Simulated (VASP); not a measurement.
In:

```
CELL_PARAMETERS angstrom
-1.62547 1.62547 2.47370
1.62547 -1.62547 2.47370
1.62547 1.62547 -2.47370
ATOMIC_POSITIONS crystal
In 0.00000 0.00000 0.00000
```

- Program: VASP 6.6.1
- Task: relaxation of cell and atoms
- Functional: LDA
- Potentials or basis: VASP PAW LDA potentials, release 64 (In_d)
- Cutoff: 500 eV
- k mesh: 10 × 10 × 10
- Occupations: fermi-dirac, width 0.1 eV
- Spin: no spin polarisation

At the start: pressure -2.6 GPa; volume 26.14 Å³/atom.

Q: Where does the relaxation end?

A: Over 9 steps the energy falls by 22.2 meV/atom and the volume is 24.64 Å³/atom (-5.7 %); space group I4/mmm (No. 139, to 0.1 Å) before, Fm-3m (No. 225, to 0.1 Å).

Step by step:
| step | energy change (eV) | largest force (eV/Å) | pressure (GPa) | volume (Å³) |
| --- | --- | --- | --- | --- |
| 1 | 0.0000 | 0.0000 | -2.57 | 26.14 |
| 2 | -0.0162 | 0.0000 | 0.12 | 24.59 |
| 3 | -0.0163 | 0.0000 | 0.28 | 24.50 |
| 4 | -0.0190 | 0.0000 | 0.24 | 24.52 |
| 5 | -0.0221 | 0.0000 | 0.21 | 24.55 |
| 6 | -0.0221 | 0.0000 | 0.19 | 24.55 |
| 7 | -0.0221 | 0.0000 | 0.20 | 24.55 |
| 8 | -0.0221 | 0.0000 | -0.16 | 24.71 |
| 9 | -0.0222 | 0.0000 | -0.01 | 24.64 |

Final structure:
```
CELL_PARAMETERS angstrom
-1.63372 1.63372 2.30824
1.63372 -1.63372 2.30824
1.63372 1.63372 -2.30824
ATOMIC_POSITIONS crystal
In 0.00000 0.00000 0.00000
```

Timing: the LDA cell relaxation behind this needed 2.2 min of wall time on one MPI rank of Intel Xeon 8481C. Command: `mpirun -np 1 vasp_std > vasp.out`. The host was shared, so the time is rough.
